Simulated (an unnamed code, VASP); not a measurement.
**One calculation of BeS2, two programs**

```
Be S
1.0
     4.67588    0.00000    0.00000
     0.00000    4.67588    0.00000
     0.00000    0.00000    5.89069
Be S
2 4
Direct
  0.00000 0.00000 0.00000
  0.50000 0.50000 0.00000
  0.84012 0.34012 0.19588
  0.15988 0.65988 0.19588
  0.34012 0.15988 0.80412
  0.65988 0.84012 0.80412
```

Alike in both runs: functional PBE; k mesh 6 × 6 × 6; occupations gaussian, width 0.02 eV; no spin polarisation.

The unnamed code relaxed the structure, and its values are those at the end. VASP's run is a single point on that final structure, the one shown.

```csv
,VASP,unnamed code
version,VASP 6.6.1,unnamed code
potentials or method,"VASP PAW PBE potentials, release 64 (Be, S)","scalar-relativistic, plane waves, PAW"
plane-wave cutoff (eV),520,420
valence electrons in the cell,28,28
```

```tsv
	VASP	unnamed code	unnamed code less VASP
gap on the k mesh at the Fermi level (eV)	2.44	2.41	-0.030
least direct gap on the mesh (eV)	2.60	2.57	-0.032
pressure (GPa)	-0.2	0.0	+0.17
rms of the force components (eV/Å)	0.046	0.000	-0.0461
```

How long it took:

|  | unnamed code | VASP |
| --- | --- | --- |
| wall time | 80 s | not given |
| run on | 1 thread | 1 core |
| processor | Intel Xeon at 2.7 GHz | Intel Xeon Platinum 8488C (Sapphire Rapids) |
| launch command | `dft run input.yaml --threads 1 --pin off --max-ram 2560MiB --backend cpu --events-out ev --progress --plain --runs-dir out` | `mpirun -np 1 vasp_std > vasp.out` |

Each time is that of a single run on a shared host, so it is rough. The unnamed code's time covers its whole relaxation, of 8 steps. The unnamed code was a development build.
